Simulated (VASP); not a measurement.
Input of a VASP 6.6.1 run:

The input INCAR:

```
SYSTEM = GaN
  PREC = Accurate
  ENCUT = 520
  EDIFF = 1E-7
  ISMEAR = 0
  SIGMA = 0.02
  LREAL = .False.
  LASPH = .True.
  NELM = 60
  ALGO = Normal
  ISIF = 2
  LWAVE = .False.
  LCHARG = .False.
  GGA = PE
  NBANDS = 16
```

The input KPOINTS:

```
Automatic mesh
0
Gamma
  10 10 10
  0 0 0
```

File POSCAR:

```
GaN
1.0
    0.0000000000      3.5721008751      2.7703741451
    1.6180641587      0.0000000000      2.7703741451
    1.6180641587      3.5721008751      0.0000000000
Ga N
1 1
Direct
    0.0011459129      0.0011459129      0.9988540871
    0.6655540771      0.6655540771      0.3344459229
```

Potentials or basis: VASP PAW PBE potentials, release 64 (Ga_d, N).

Run with:

```console
$ cat potpaw_PBE.64/Ga_d/POTCAR potpaw_PBE.64/N/POTCAR > POTCAR
$ mpirun -np 1 vasp_std > vasp.out
```

Question: What does it give for the band gap on the k mesh?

Answer: 1.15 eV, indirect (least direct gap 1.69 eV).

Question: Predict the pressure.

Answer: -0.3 GPa.

Stress tensor (GPa, compression positive):
```
-0.33  0.00  0.00
 0.00 -0.14  0.00
 0.00  0.00 -0.32
```

A k mesh can miss the band edges.

Cost: the PBE single point behind this (2 atoms in its input) needed 2.2 min of wall time on one MPI rank of Intel Xeon Platinum 8259CL (Skylake/Cascade Lake). The host was shared with other jobs.
